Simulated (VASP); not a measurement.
# Si16F (a cell with a defect) in VASP: further runs

Si16F (a cell with a defect) is run at these levels: PBE; tasks: single point.

Everything below comes from runs of VASP 6.6.1. Logs are shortened: lines on timing, memory, paths and dates and some standing lists are left out, and cuts for length are marked.

## (1) The cell of the first run

The cell holds a defect, 17 atoms: a = 7.679 Å, b = 7.679 Å, c = 7.679 Å, α = 60.00°, β = 60.00°, γ = 60.00°.

## (2) Single point, PBE

Input file INCAR:

```
ALGO = Normal
EDIFF = 1E-6
ENCUT = 520
GGA = PE
GGA_COMPAT = F
ISIF = 2
ISMEAR = 0
LASPH = T
LCHARG = F
LREAL = F
LWAVE = F
NBANDS = 50
NELECT = 72.0
NELM = 120
PREC = Accurate
SIGMA = 0.05
```

Input file KPOINTS:

```
k-points
0
Gamma
  2 2 2
```

Input file POSCAR:

```
Si16F
1.0
    0.0000000000      5.4300000000      5.4300000000
    5.4300000000      0.0000000000      5.4300000000
    5.4300000000      5.4300000000      0.0000000000
Si F
16 1
Direct
    0.0083407820     -0.0026695407     -0.0025833403
    0.1348385398      0.1223006314      0.1223817220
    0.0102171235     -0.0004092633      0.4953384652
    0.1347983442      0.1223141258      0.6209818260
    0.0102179460      0.4952579170     -0.0003275282
    0.1348106208      0.6208972536      0.1223907935
    0.0102146276      0.4952594535      0.4953379503
    0.1363947418      0.6213096182      0.6213927430
    0.5110873568     -0.0033752452     -0.0032838640
    0.6345227452      0.1219655313      0.1220955427
    0.5110277401     -0.0034316146      0.4962686299
    0.6373163569      0.1222450429      0.6205006813
    0.5110437984      0.4961334333     -0.0033263871
    0.6373147775      0.6204107143      0.1223252793
    0.5148325186      0.4951642915      0.4952463678
    0.6373200016      0.6203674519      0.6204687109
    0.3855212792      0.8715962993      0.8716500077
```

Potentials or basis: VASP PAW PBE potentials, release 64 (Si, F).

Launch:

```bash
$ cat potpaw_PBE.64/Si/POTCAR potpaw_PBE.64/F/POTCAR > POTCAR
$ mpirun -np 1 vasp_std > vasp.out
```

OUTCAR:

```text
EDIFF = 1E-6
   ENCUT = 520
   GGA = PE
   ISIF = 2
   ISMEAR = 0
   LASPH = T
   LREAL = F
   NELECT = 72.0
   NELM = 120
   PREC = Accurate

 ion  position               nearest neighbor table
   1  0.008  0.997  0.997-  10 2.34   2 2.36   6 2.36   4 2.36  17 2.36
   2  0.135  0.122  0.122-   3 2.34   5 2.34   9 2.36   1 2.36
   3  0.010  1.000  0.495-  12 2.34   4 2.34   2 2.34   8 2.37
   4  0.135  0.122  0.621-   7 2.34   3 2.34  11 2.36   1 2.36
   5  0.010  0.495  1.000-  14 2.34   6 2.34   2 2.34   8 2.37
   6  0.135  0.621  0.122-   7 2.34   5 2.34  13 2.36   1 2.36
   7  0.010  0.495  0.495-  16 2.34   4 2.34   6 2.34   8 2.37
   8  0.136  0.621  0.621-   5 2.37   3 2.37   7 2.37  15 2.37
   9  0.511  0.997  0.997-  10 2.35  17 2.36  14 2.36  12 2.36   2 2.36
  10  0.635  0.122  0.122-   1 2.34   9 2.35  13 2.35  11 2.35
  11  0.511  0.997  0.496-  10 2.35  17 2.35  12 2.36  16 2.36   4 2.36
  12  0.637  0.122  0.621-   3 2.34  15 2.34  11 2.36   9 2.36
  13  0.511  0.496  0.997-  10 2.35  17 2.35  14 2.36  16 2.36   6 2.36
  14  0.637  0.620  0.122-   5 2.34  15 2.34  13 2.36   9 2.36
  15  0.515  0.495  0.495-  16 2.34  12 2.34  14 2.34   8 2.37
  16  0.637  0.620  0.620-   7 2.34  15 2.34  11 2.36  13 2.36
  17  0.386  0.872  0.872-  11 2.35  13 2.35   9 2.36   1 2.36

  LATTYP: Found a face centered cubic cell.
 ALAT       =    10.8600000000

  Lattice vectors:

 A1 = (   0.0000000000,   5.4300000000,   5.4300000000)
 A2 = (   5.4300000000,   0.0000000000,   5.4300000000)
 A3 = (   5.4300000000,   5.4300000000,   0.0000000000)

Analysis of symmetry for initial positions (statically):
=====================================================================
 Subroutine PRICEL returns:
 Original cell was already a primitive cell.

 Routine SETGRP: Setting up the symmetry group for a
 face centered cubic supercell.

 Subroutine GETGRP returns: Found  1 space group operations
 (whereof  1 operations were pure point group operations)
 out of a pool of 48 trial point group operations.

The static configuration has the point symmetry C_1 .

Analysis of symmetry for dynamics (positions and initial velocities):
=====================================================================
 Subroutine PRICEL returns:
 Original cell was already a primitive cell.

 Routine SETGRP: Setting up the symmetry group for a
 face centered cubic supercell.

 Subroutine GETGRP returns: Found  1 space group operations
 (whereof  1 operations were pure point group operations)
 out of a pool of 48 trial point group operations.

The dynamic configuration has the point symmetry C_1 .

[... 118 lines left out ...]
   ISYM   =      2    0-nonsym 1-usesym 2-fastsym
   POTIM  = 0.5000    time-step for ionic-motion
   TEBEG  =    0.0;   TEEND  =   0.0 temperature during run
   PSTRESS=    0.0 pullay stress
   NELECT =      72.0000    total number of electrons
   NUPDOWN=      -1.0000    fix difference up-down
   EMIN   =  10.00;   EMAX   =-10.00  energy-range for DOS
   EFERMI =   0.00;   METHOD = LEGACY
   ISMEAR =     0;   SIGMA  =   0.05  broadening in eV -4-tet -1-fermi 0-gaus
   EFERMI_NEDOS =   21; number of points for ismear=-14 and -15
   IALGO  =     38    algorithm
   IMIX   =      4    mixing-type and parameters
     AMIX     =   0.40;   BMIX     =  1.00
     AMIX_MAG =   1.60;   BMIX_MAG =  1.00
  volume/ion in A,a.u.               =      18.84       127.11
  Fermi-wavevector in a.u.,A,eV,Ry     =   0.995503  1.881228 13.483726  0.991026
  Thomas-Fermi vector in A             =   2.127527
   LORBIT       =      0    0 simple, 1 ext, 2 COOP (PROOUT), +10 PAW based schemes
   GGA     = PE    functional components
   LHFCALC =     F    Hartree Fock is set to
   AEXX    =    0.0000 exact exchange contribution
   IVDW    =     0    specifies the selected vdW correction
   LEPSILON=     F    determine dielectric tensor
   LRPA    =     F    only Hartree local field effects (RPA)
 non-spin polarized calculation
 Gauss-broadening in eV      SIGMA  =   0.05
  energy-cutoff  :      520.00
  volume of cell :      320.21
 maximum number of plane-waves:      8646
 NGX is ok and might be reduce to    60

 number of electron      72.0000004 magnetization

 Free energy of the ion-electron system (eV)
  ---------------------------------------------------
  ext. energy  EPLUGINS =         0.00000000
  ---------------------------------------------------
  free energy    TOTEN  =       -82.36585209 eV

  energy without entropy =      -82.36585209  energy(sigma->0) =      -82.36585209

 E-fermi :   6.3306     XC(G=0):  -9.5860

 val. band max:        6.0214740705   @ k =   0.0000   0.0000   0.0000
 cond. band min:       6.6625984554   @ k =   0.0000   0.0000   0.0000
 fundamental gap:      0.6411243849
 Fermi energy:         6.3306106659

 k-point     1 :       0.0000    0.0000    0.0000
  band No.  band energies     occupation
      1     -17.3276      2.00000
      2      -5.8613      2.00000
      3      -3.8194      2.00000
      4      -3.8190      2.00000
      5      -3.8167      2.00000
      6      -3.5045      2.00000
[... 397 lines left out ...]
     47      10.2354      0.00000
     48      10.5244      0.00000
 [bands above 48 left out]

------------------------ aborting loop because EDIFF is reached ----------------------------------------

  FORCE on cell =-STRESS in cart. coord.  units (eV):
  Direction    XX          YY          ZZ          XY          YZ          ZX
  --------------------------------------------------------------------------------------
  -------------------------------------------------------------------------------------
  Total       18.9324996     18.9323201     18.9324167     -0.0085837      0.0088411     -0.0086242
  in kB       94.7303309     94.7294327     94.7299160     -0.0429493      0.0442373     -0.0431521
  external PRESSURE =      94.7298932 kB  Pullay stress =       0.0000000 kB

 VOLUME and BASIS-vectors are now :
 -----------------------------------------------------------------------------
  energy-cutoff  :      520.00
  volume of cell :      320.21
      direct lattice vectors                 reciprocal lattice vectors
     0.000000000  5.430000000  5.430000000    -0.092081031  0.092081031  0.092081031
     5.430000000  0.000000000  5.430000000     0.092081031 -0.092081031  0.092081031
     5.430000000  5.430000000  0.000000000     0.092081031  0.092081031 -0.092081031

 POSITION                                       TOTAL-FORCE (eV/Angst)
 -----------------------------------------------------------------------------------
     10.83148      5.46126      5.46079        -0.003806      0.004408      0.004397
      1.32863      1.39671      1.39627         0.004124     -0.001925     -0.001987
      8.11747      2.74517      5.48326        -0.001786      0.001571     -0.001449
      4.03610      4.10389      1.39612         0.002143     -0.003832     -0.002229
      8.11747      5.48370      2.74473        -0.001799     -0.001438      0.001540
      4.03605      1.39660      4.10349         0.002159     -0.002181     -0.003925
[... 9 lines left out ...]
      6.73774      6.82979      6.82924        -0.001321     -0.000847     -0.000762
      9.46583      6.82644      6.82615        -0.008502      0.008894      0.008631
 -----------------------------------------------------------------------------------
    total drift:                               -0.000112      0.000046      0.000050

  FREE ENERGIE OF THE ION-ELECTRON SYSTEM (eV)
  ---------------------------------------------------
  free  energy   TOTEN  =       -82.3658520859 eV

  energy  without entropy=      -82.3658520859  energy(sigma->0) =      -82.36585209
```

Wall time 3 min (1 thread of Intel Xeon 8481C, shared host); peak memory 0.53 GiB.

What came out:

| Item | Value |
| --- | --- |
| Free energy | -82.3659 eV |
| Largest force | 0.025 eV/Å |

Forces on the atoms (eV/Å):
```
Si  -0.004  0.004  0.004
Si   0.004 -0.002 -0.002
Si  -0.002  0.002 -0.001
Si   0.002 -0.004 -0.002
Si  -0.002 -0.001  0.002
Si   0.002 -0.002 -0.004
Si   0.002  0.002  0.002
Si  -0.003  0.003  0.003
Si   0.020  0.009  0.009
Si  -0.002  0.001  0.001
Si  -0.010 -0.020  0.010
Si   0.001 -0.001  0.002
Si  -0.009  0.009 -0.020
Si   0.001  0.002 -0.001
Si   0.009 -0.009 -0.009
Si  -0.001 -0.001 -0.001
F   -0.009  0.009  0.009
```

Levels at points of the mesh, in eV from the Fermi level:
```tsv
k point	band 33	band 34	band 35	band 36	band 37	band 38	band 39	band 40
(0.00, 0.00, 0.00)	-1.25	-0.31	-0.31	-0.31	0.33	0.33	0.34	0.34
(0.50, 0.00, 0.00)	-1.07	-1.07	-0.84	-0.84	1.11	1.11	1.20	1.20
(0.00, 0.50, 0.00)	-1.07	-1.06	-0.85	-0.85	1.11	1.11	1.20	1.20
(0.00, 0.00, 0.50)	-1.07	-1.06	-0.85	-0.85	1.11	1.11	1.20	1.20
(0.50, 0.50, 0.50)	-1.07	-1.06	-0.85	-0.85	1.11	1.11	1.20	1.20
(0.50, 0.50, 0.00)	-1.72	-1.66	-1.07	-1.07	0.78	0.92	2.16	2.28
(0.00, 0.50, 0.50)	-1.72	-1.66	-1.07	-1.07	0.78	0.92	2.16	2.28
(0.50, 0.00, 0.50)	-1.72	-1.66	-1.07	-1.07	0.78	0.92	2.16	2.28
```

Caveat: the k points lie up to 0.50 Å⁻¹ apart; the cell carries a net charge on a neutralising background, which shifts energy and pressure; the cell is charged against a uniform background, so pressure and absolute levels hang on convention.

## (3) Single point, PBE

Input file INCAR:

```
PREC = Accurate
ENCUT = 520
EDIFF = 1E-6
ISMEAR = 0
SIGMA = 0.05
LREAL = False
LASPH = True
NELM = 120
ALGO = Normal
ISIF = 2
LWAVE = False
LCHARG = False
GGA = PE
NELECT = 72.0
NBANDS = 50
GGA_COMPAT = False
```

Input file KPOINTS:

```
Automatic mesh
0
Gamma
  2 2 2
```

Input file POSCAR:

```
Si16F
1.0
    0.0000000000      5.4300000000      5.4300000000
    5.4300000000      0.0000000000      5.4300000000
    5.4300000000      5.4300000000      0.0000000000
Si F
16 1
Direct
   -0.0047693628      0.0109742261     -0.0030467801
    0.1200366222      0.1366650246      0.1228183721
   -0.0048438576      0.0135283088      0.4957118095
    0.1200301690      0.1366684185      0.6205895251
   -0.0050155653      0.5095822271      0.0000160513
    0.1203319941      0.6346306425      0.1225673376
   -0.0050137204      0.5095833589      0.4955137430
    0.1212454358      0.6353173496      0.6217685191
    0.4964042050      0.0110023089     -0.0030532477
    0.6213731577      0.1349170573      0.1219206793
    0.4963958801      0.0109960275      0.4957809172
    0.6222609794      0.1366943470      0.6205802962
    0.4967843291      0.5086964919     -0.0026924895
    0.6220372323      0.6346587369      0.1225458933
    0.4994937593      0.5096137795      0.4954934690
    0.6220401700      0.6346547302      0.6208534494
    0.3707594123      0.8867056149      0.8713118953
```

Potentials or basis: VASP PAW PBE potentials, release 64 (Si, F).

Launch:

```bash
$ cat potpaw_PBE.64/Si/POTCAR potpaw_PBE.64/F/POTCAR > POTCAR
$ mpirun -np 1 vasp_std > vasp.out
```

Wall time 2.6 min (1 thread of Intel Xeon 8481C, shared host); peak memory 0.53 GiB.

It converged, with:

- Free energy: -82.3660 eV
- Largest force: 0.015 eV/Å

Forces in eV/Å, atoms in the order of the input:
```
Si  -0.005  0.005  0.004
Si  -0.005  0.000  0.000
Si   0.005 -0.005  0.005
Si   0.000  0.005  0.000
Si  -0.002  0.001 -0.001
Si   0.000  0.000  0.005
Si  -0.001  0.002 -0.001
Si   0.001 -0.001  0.001
Si  -0.005 -0.004 -0.005
Si   0.002 -0.002  0.001
Si   0.004  0.005 -0.005
Si   0.000  0.000 -0.005
Si   0.009 -0.009  0.009
Si   0.000 -0.005  0.000
Si  -0.001  0.001 -0.002
Si   0.005  0.000  0.000
F   -0.007  0.007 -0.007
```

Levels at points of the mesh, in eV from the Fermi level:
```csv
k point,band 33,band 34,band 35,band 36,band 37,band 38,band 39,band 40
"(0.00, 0.00, 0.00)",-1.26,-0.31,-0.31,-0.31,0.33,0.33,0.34,0.34
"(0.50, 0.00, 0.00)",-1.07,-1.07,-0.85,-0.84,1.11,1.11,1.19,1.20
"(0.00, 0.50, 0.00)",-1.07,-1.07,-0.85,-0.85,1.11,1.11,1.20,1.20
"(0.00, 0.00, 0.50)",-1.07,-1.07,-0.85,-0.84,1.11,1.11,1.19,1.20
"(0.50, 0.50, 0.50)",-1.07,-1.07,-0.85,-0.84,1.11,1.11,1.19,1.20
"(0.50, 0.50, 0.00)",-1.71,-1.67,-1.08,-1.07,0.78,0.91,2.15,2.28
"(0.00, 0.50, 0.50)",-1.71,-1.67,-1.08,-1.07,0.78,0.91,2.15,2.28
"(0.50, 0.00, 0.50)",-1.71,-1.67,-1.08,-1.07,0.78,0.91,2.15,2.28
```

Caveat: the k points lie up to 0.50 Å⁻¹ apart; the cell carries a net charge on a neutralising background, which shifts energy and pressure; the cell is charged against a uniform background, so pressure and absolute levels hang on convention.
